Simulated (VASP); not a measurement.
# MgO: relaxation of the atoms with PBE+D3(BJ)

The system is MgO, a slab with vacuum.

```
O Mg
1.0
     5.95062    0.00000    0.00000
    -2.97531    5.15339    0.00000
     0.00000    0.00000   22.07332
O Mg
12 12
Cartesian
  0.0000 1.7178 8.0000
  -1.4877 4.2945 8.0000
  2.9753 1.7178 8.0000
  1.4877 4.2945 8.0000
  1.4877 2.5767 10.4293
  2.9753 0.0000 10.4293
  -1.4877 2.5767 10.4293
  0.0000 0.0000 10.4293
  2.9753 3.4356 12.8587
  4.4630 0.8589 12.8587
  0.0000 3.4356 12.8587
  1.4877 0.8589 12.8587
  1.4877 0.8589 9.2147
  0.0000 3.4356 9.2147
  4.4630 0.8589 9.2147
  2.9753 3.4356 9.2147
  2.9753 1.7178 11.6440
  1.4877 4.2945 11.6440
  0.0000 1.7178 11.6440
  -1.4877 4.2945 11.6440
  -1.4877 2.5767 14.0733
  0.0000 0.0000 14.0733
  1.4877 2.5767 14.0733
  2.9753 0.0000 14.0733
```

```yaml
Program: VASP 6.6.1
Task: relaxation of the atoms
Functional: PBE
Dispersion: D3(BJ)
Potentials_or_basis: VASP PAW PBE potentials, release 64 (O, Mg)
Cutoff: 520 eV
k_mesh: 3 × 3 × 1
Occupations: gaussian, width 0.05 eV
Spin: no spin polarisation
Dipole_correction: yes
Atoms_held_fixed_from_0: "[0, 1, 2, 3, 4, 5, 6, 7, 12, 13, 14, 15]"
Further_INCAR_settings: LREAL = Auto; ALGO = Normal; EDIFF = 1e-06; IBRION = 2; EDIFFG = -0.03; NSW = 90
```

```json
{"Energy gained by relaxing": "14.7 meV/atom", "Ionic steps": "7", "Band gap on the k mesh": "zero (bands 48 and 49 overlap by 0.49 eV)", "Dispersion energy per atom": "-0.208 eV"}
```

The path:
```csv
step,energy change (eV),largest force on free atoms (eV/Å),pressure (GPa)
1,0.0000,1.4452,0.05
2,-0.3317,0.2428,0.10
3,-0.3458,0.1833,0.17
4,-0.3507,0.0565,0.25
5,-0.3509,0.0579,0.25
6,-0.3519,0.0460,0.27
7,-0.3539,0.0230,0.33
```

Final structure:
```yaml
crystal:
  lattice:
    - [5.95062, 0.00000, 0.00000]
    - [-2.97531, 5.15339, 0.00000]
    - [0.00000, 0.00000, 22.07332]
  atoms:
    - { symbol: O, position: [0.16667, 0.33333, 0.36243] }
    - { symbol: O, position: [0.16667, 0.83333, 0.36243] }
    - { symbol: O, position: [0.66667, 0.33333, 0.36243] }
    - { symbol: O, position: [0.66667, 0.83333, 0.36243] }
    - { symbol: O, position: [0.50000, 0.50000, 0.47249] }
    - { symbol: O, position: [0.50000, 0.00000, 0.47249] }
    - { symbol: O, position: [0.00000, 0.50000, 0.47249] }
    - { symbol: O, position: [0.00000, 0.00000, 0.47249] }
    - { symbol: O, position: [0.83333, 0.66667, 0.58476] }
    - { symbol: O, position: [0.83333, 0.16667, 0.58476] }
    - { symbol: O, position: [0.33333, 0.66667, 0.58476] }
    - { symbol: O, position: [0.33333, 0.16667, 0.58476] }
    - { symbol: Mg, position: [0.33333, 0.16667, 0.41746] }
    - { symbol: Mg, position: [0.33333, 0.66667, 0.41746] }
    - { symbol: Mg, position: [0.83333, 0.16667, 0.41746] }
    - { symbol: Mg, position: [0.83333, 0.66667, 0.41746] }
    - { symbol: Mg, position: [0.66667, 0.33333, 0.52343] }
    - { symbol: Mg, position: [0.66667, 0.83333, 0.52343] }
    - { symbol: Mg, position: [0.16667, 0.33333, 0.52343] }
    - { symbol: Mg, position: [0.16667, 0.83333, 0.52343] }
    - { symbol: Mg, position: [0.00000, 0.50000, 0.63628] }
    - { symbol: Mg, position: [0.00000, 0.00000, 0.63628] }
    - { symbol: Mg, position: [0.50000, 0.50000, 0.63628] }
    - { symbol: Mg, position: [0.50000, 0.00000, 0.63628] }
```

Levels at points of the mesh, in eV from the Fermi level:
| k point | band 45 | band 46 | band 47 | band 48 | band 49 | band 50 |
| --- | --- | --- | --- | --- | --- | --- |
| (0.00, 0.00, 0.00) | -0.05 | -0.05 | -0.05 | 0.46 | 0.46 | 1.78 |

Run time: 21 min on 1 thread of AMD EPYC 9R45 (Zen 5), with other jobs on the host, peak memory 0.84 GiB.

Caveat: the k points lie up to 0.41 Å⁻¹ apart.
